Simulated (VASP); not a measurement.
# Te2W in VASP: single point with PBEsol+D4

Aim: the single point of Te2W with PBEsol+D4.

Everything below comes from runs of VASP 6.6.1. Logs are shortened: lines on timing, memory, paths and dates and some standing lists are left out, and cuts for length are marked.

### 1 The cell of the first run

The cell holds a slab with vacuum, 3 atoms: a = 3.411 Å, b = 3.411 Å, c = 21.840 Å, α = 90.00°, β = 90.00°, γ = 120.00°.

### 2 Single point, PBEsol+D4

INCAR

```
  ALGO = Normal
  DIPOL = 0.5 0.5 0.424
  EDIFF = 1E-6
  ENCUT = 400
  GGA = PS
  GGA_COMPAT = F
  IDIPOL = 3
  ISIF = 2
  ISMEAR = 0
  IVDW = 13
  LASPH = T
  LCHARG = F
  LDIPOL = T
  LREAL = F
  LWAVE = F
  NBANDS = 20
  NELM = 120
  NELMDL = -8
  PREC = Accurate
  SIGMA = 0.04
```

KPOINTS

```
k-points
0
Gamma
  12 12 1
```

POSCAR

```
Te2W
1.0
    3.4109883559      0.0000000000      0.0000000000
   -1.7054941779      2.9540025682      0.0000000000
    0.0000000000      0.0000000000     21.8400000000
Te W
2 1
Direct
    0.6666666667      0.3333333333      0.3392401154
    0.6666666667      0.3333333333      0.5079619696
    0.3333333333      0.6666666667      0.4235623570
```

Potentials or basis: VASP PAW PBE potentials, release 64 (Te, W_sv).

Run with:

```bash
cat potpaw_PBE.64/Te/POTCAR potpaw_PBE.64/W_sv/POTCAR > POTCAR
mpirun -np 1 vasp_std > vasp.out
```

OUTCAR:

```text
EDIFF = 1E-6
   ENCUT = 400
   GGA = PS
   ISIF = 2
   ISMEAR = 0
   IVDW = 13
   LASPH = T
   LREAL = F
   NELM = 120
   NELMDL = -8
   PREC = Accurate

 ion  position               nearest neighbor table
   1  0.667  0.333  0.339-   3 2.70   3 2.70   3 2.70
   2  0.667  0.333  0.508-   3 2.70   3 2.70   3 2.70
   3  0.333  0.667  0.424-   1 2.70   1 2.70   1 2.70   2 2.70   2 2.70   2 2.70

  LATTYP: Found a hexagonal cell.
 ALAT       =     3.4109883559
 C/A-ratio  =     6.4028362812

  Lattice vectors:

 A1 = (   3.4109883559,   0.0000000000,   0.0000000000)
 A2 = (  -1.7054941779,   2.9540025682,   0.0000000000)
 A3 = (   0.0000000000,   0.0000000000,  21.8400000000)

Analysis of symmetry for initial positions (statically):
=====================================================================
 Subroutine PRICEL returns:
 Original cell was already a primitive cell.

 Routine SETGRP: Setting up the symmetry group for a
 hexagonal supercell.

 Subroutine GETGRP returns: Found  6 space group operations
 (whereof  6 operations were pure point group operations)
 out of a pool of 24 trial point group operations.

The static configuration has the point symmetry C_3v.

Analysis of symmetry for dynamics (positions and initial velocities):
=====================================================================
 Subroutine PRICEL returns:
 Original cell was already a primitive cell.

 Routine SETGRP: Setting up the symmetry group for a
 hexagonal supercell.

 Subroutine GETGRP returns: Found  6 space group operations
 (whereof  6 operations were pure point group operations)
 out of a pool of 24 trial point group operations.

The dynamic configuration has the point symmetry C_3v.

 Subroutine INISYM returns: Found  6 space group operations
 (whereof  6 operations are pure point group operations),
 and found     1 'primitive' translations

----------------------------------------------------------------------------------------

                                     Primitive cell

  volume of cell :     220.0613

  direct lattice vectors                    reciprocal lattice vectors
     3.410988356  0.000000000  0.000000000     0.293170159  0.169261870  0.000000000
    -1.705494178  2.954002568  0.000000000     0.000000000  0.338523741  0.000000000
     0.000000000  0.000000000 21.840000000     0.000000000  0.000000000  0.045787546

  length of vectors
     3.410988356  3.410988356 21.840000000     0.338523741  0.338523741  0.045787546

  position of ions in fractional coordinates (direct lattice)
     0.666666667  0.333333333  0.339240115
     0.666666667  0.333333333  0.507961970
     0.333333333  0.666666667  0.423562357

  ion indices of the primitive-cell ions
   primitive index   ion index
                 1           1
                 2           2
                 3           3

----------------------------------------------------------------------------------------

 KPOINTS: k-points

Automatic generation of k-mesh.
 Grid dimensions read from file:
 generate k-points for:   12   12    1

 Generating k-lattice:

  Cartesian coordinates                     Fractional coordinates (reciprocal lattice)
     0.024430847  0.014105156  0.000000000     0.083333333  0.000000000  0.000000000
     0.000000000  0.028210312  0.000000000     0.000000000  0.083333333  0.000000000
     0.000000000  0.000000000  0.045787546     0.000000000  0.000000000  1.000000000

  Length of vectors
     0.028210312  0.028210312  0.045787546

  Shift w.r.t. Gamma in fractional coordinates (k-lattice)
     0.000000000  0.000000000  0.000000000

 Subroutine IBZKPT returns following result:
 ===========================================

 Found     19 irreducible k-points:

 Following reciprocal coordinates:
            Coordinates               Weight
  0.000000  0.000000  0.000000      1.000000
  0.083333 -0.000000  0.000000      6.000000
  0.166667  0.000000  0.000000      6.000000
  0.250000  0.000000  0.000000      6.000000
  0.333333  0.000000  0.000000      6.000000
  0.416667  0.000000  0.000000      6.000000
[... 11 lines left out ...]
  0.333333  0.250000  0.000000     12.000000
  0.333333  0.333333  0.000000      2.000000
   k-points           NKPTS =     19   k-points in BZ     NKDIM =     19   number of bands    NBANDS=     20
   number of dos      NEDOS =    301   number of ions     NIONS =      3
   total plane-waves  NPLWV =  82944
   dimension x,y,z NGX =    24 NGY =   24 NGZ =  144
   dimension x,y,z NGXF=    48 NGYF=   48 NGZF=  288
   ions per type =               2   1
   NGX,Y,Z   is equivalent  to a cutoff of  11.70, 11.70, 10.96 a.u.
   NGXF,Y,Z  is equivalent  to a cutoff of  23.39, 23.39, 21.92 a.u.
 SYSTEM =  unknown system
   PREC   = accura    normal or accurate (medium, high low for compatibility)
   ISTART =      0    job   : 0-new  1-cont  2-samecut
   ICHARG =      2    charge: 1-file 2-atom 10-const
   ISPIN  =      1    spin polarized calculation?
   LNONCOLLINEAR =      F non collinear calculations
   LSORBIT =      F    spin-orbit coupling
   LASPH  =      T    aspherical Exc in radial PAW
   ENCUT  =  400.0 eV  29.40 Ry    5.42 a.u.   5.56  5.56 35.62*2*pi/ulx,y,z
   NELM   =    120;   NELMIN=  2; NELMDL= -8     # of ELM steps
   EDIFF  = 0.1E-05   stopping-criterion for ELM
   LREAL  =      F    real-space projection
   EDIFFG = 0.1E-04   stopping-criterion for IOM
   NSW    =      0    number of steps for IOM
   IBRION =     -1    ionic relax: 0-MD 1-quasi-New 2-CG
   NFREE  =      0    steps in history (QN), initial steepest desc. (CG)
   ISIF   =      2    stress and relaxation
   ISYM   =      2    0-nonsym 1-usesym 2-fastsym
   POTIM  = 0.5000    time-step for ionic-motion
   TEBEG  =    0.0;   TEEND  =   0.0 temperature during run
   PSTRESS=    0.0 pullay stress
   NELECT =      26.0000    total number of electrons
   NUPDOWN=      -1.0000    fix difference up-down
   EMIN   =  10.00;   EMAX   =-10.00  energy-range for DOS
   EFERMI =   0.00;   METHOD = LEGACY
   ISMEAR =     0;   SIGMA  =   0.04  broadening in eV -4-tet -1-fermi 0-gaus
   EFERMI_NEDOS =   21; number of points for ismear=-14 and -15
   IALGO  =     38    algorithm
   IMIX   =      4    mixing-type and parameters
     AMIX     =   0.40;   BMIX     =  1.00
     AMIX_MAG =   1.60;   BMIX_MAG =  1.00
  volume/ion in A,a.u.               =      73.35       495.02
  Fermi-wavevector in a.u.,A,eV,Ry     =   0.803313  1.518041  8.779996  0.645311
  Thomas-Fermi vector in A             =   1.911156
   LORBIT       =      0    0 simple, 1 ext, 2 COOP (PROOUT), +10 PAW based schemes
   GGA     = PS    functional components
   LHFCALC =     F    Hartree Fock is set to
   AEXX    =    0.0000 exact exchange contribution
   IVDW    =    13    specifies the selected vdW correction
   LEPSILON=     F    determine dielectric tensor
   LRPA    =     F    only Hartree local field effects (RPA)
 non-spin polarized calculation
 Gauss-broadening in eV      SIGMA  =   0.04
  energy-cutoff  :      400.00
  volume of cell :      220.06
 maximum number of plane-waves:      4057
 NGX is ok and might be reduce to    24
   NGX = 11   NGY = 11   NGZ = 71

 dipolmoment           0.000000      0.000000      0.000000 electrons x Angstroem

 number of electron      25.9999997 magnetization

 dipolmoment           0.000000      0.000000     -0.000117 electrons x Angstroem

 Free energy of the ion-electron system (eV)
  ---------------------------------------------------
  ext. energy  EPLUGINS =         0.00000000
  ---------------------------------------------------
  free energy    TOTEN  =       -20.98887900 eV

  energy without entropy =      -20.98887900  energy(sigma->0) =      -20.98887900

 E-fermi :  -0.2344     XC(G=0):  -4.0306

 val. band max:       -0.4383232642   @ k =   0.3333   0.3333   0.0000
 cond. band min:       0.8307375061   @ k =   0.1667   0.1667   0.0000
 fundamental gap:      1.2690607704
 Fermi energy:        -0.2344119988

 k-point     1 :       0.0000    0.0000    0.0000
  band No.  band energies     occupation
      1     -74.1729      2.00000
      2     -38.4754      2.00000
      3     -38.3196      2.00000
      4     -38.3196      2.00000
      5     -13.9256      2.00000
      6     -12.7679      2.00000
[... 12 lines left out ...]
     19       3.8788      0.00000
     20       4.4911      0.00000

 k-point     2 :       0.0833   -0.0000    0.0000
  band No.  band energies     occupation
      1     -74.1725      2.00000
      2     -38.4732      2.00000
      3     -38.3302      2.00000
      4     -38.3221      2.00000
      5     -13.8091      2.00000
      6     -12.6889      2.00000
[... 12 lines left out ...]
     19       4.0116      0.00000
     20       4.6404      0.00000

 k-point     3 :       0.1667    0.0000    0.0000
  band No.  band energies     occupation
      1     -74.1714      2.00000
      2     -38.4674      2.00000
      3     -38.3589      2.00000
      4     -38.3289      2.00000
      5     -13.4685      2.00000
      6     -12.4582      2.00000
[... 12 lines left out ...]
     19       4.3895      0.00000
     20       4.9757      0.00000

 k-point     4 :       0.2500    0.0000    0.0000
  band No.  band energies     occupation
      1     -74.1699      2.00000
      2     -38.4594      2.00000
      3     -38.3980      2.00000
      4     -38.3382      2.00000
      5     -12.9336      2.00000
      6     -12.0988      2.00000
[... 314 lines left out ...]
 k-point    18 :       0.3333    0.2500    0.0000
  band No.  band energies     occupation
      1     -74.1663      2.00000
      2     -38.4483      2.00000
      3     -38.4405      2.00000
      4     -38.4017      2.00000
      5     -11.0471      2.00000
      6     -10.8882      2.00000
[... 12 lines left out ...]
     19       5.3990      0.00000
     20       6.5838      0.00000

 k-point    19 :       0.3333    0.3333    0.0000
  band No.  band energies     occupation
      1     -74.1661      2.00000
      2     -38.4395      2.00000
      3     -38.4360      2.00000
      4     -38.4205      2.00000
      5     -10.9025      2.00000
      6     -10.7955      2.00000
[... 12 lines left out ...]
     19       4.8335      0.00000
     20       6.6121      0.00000

------------------------ aborting loop because EDIFF is reached ----------------------------------------

 vacuum level on the upper side and lower side of the slab       (xc-potential included)        -0.006        -0.004

  DFT-D4 for vdW energy calculation

  Edisp (eV):   -0.71646

  FORCE on cell =-STRESS in cart. coord.  units (eV):
  Direction    XX          YY          ZZ          XY          YZ          ZX
  --------------------------------------------------------------------------------------
  -------------------------------------------------------------------------------------
  Total       1.30332     1.30332     0.10611     0.00000    -0.00000     0.00000
  in kB       9.48891     9.48891     0.77254     0.00000    -0.00000     0.00000
  external pressure =        6.58 kB  Pullay stress =        0.00 kB

 VOLUME and BASIS-vectors are now :
 -----------------------------------------------------------------------------
  energy-cutoff  :      400.00
  volume of cell :      220.06
      direct lattice vectors                 reciprocal lattice vectors
     3.410988356  0.000000000  0.000000000     0.293170159  0.169261870  0.000000000
    -1.705494178  2.954002568  0.000000000     0.000000000  0.338523741  0.000000000
     0.000000000  0.000000000 21.840000000     0.000000000  0.000000000  0.045787546

 POSITION                                       TOTAL-FORCE (eV/Angst)
 -----------------------------------------------------------------------------------
      1.70549      0.98467      7.40900         0.000000     -0.000000     -0.043095
      1.70549      0.98467     11.09389        -0.000000      0.000000      0.021954
     -0.00000      1.96934      9.25060        -0.000000      0.000000      0.021141
 -----------------------------------------------------------------------------------
    total drift:                                0.000000     -0.000000     -0.000053

  FREE ENERGIE OF THE ION-ELECTRON SYSTEM (eV)
  ---------------------------------------------------
  free  energy   TOTEN  =       -21.7053346600 eV

  energy  without entropy=      -21.7053346600  energy(sigma->0) =      -21.70533466

 vacuum level on the upper side and lower side of the slab         4.204         4.207
```

It took 2.5 min on 1 thread of AMD EPYC 7R43 (Zen 3), shared host; peak memory 0.24 GiB.

What came out:

```yaml
Free_energy: -21.7053 eV
Largest_force: 0.043 eV/Å
Band_gap_on_the_k_mesh: 1.27 eV (least direct gap 1.51 eV)
Dispersion_energy_per_atom: -0.239 eV
```

Forces on the atoms (eV/Å):
```
Te   0.000  0.000 -0.043
Te   0.000  0.000  0.022
W    0.000  0.000  0.021
```

Caveat: the PAW data sets were made with another functional, which shifts forces and pressure a little; spin-orbit coupling is left out, which moves the levels of the heavy elements.
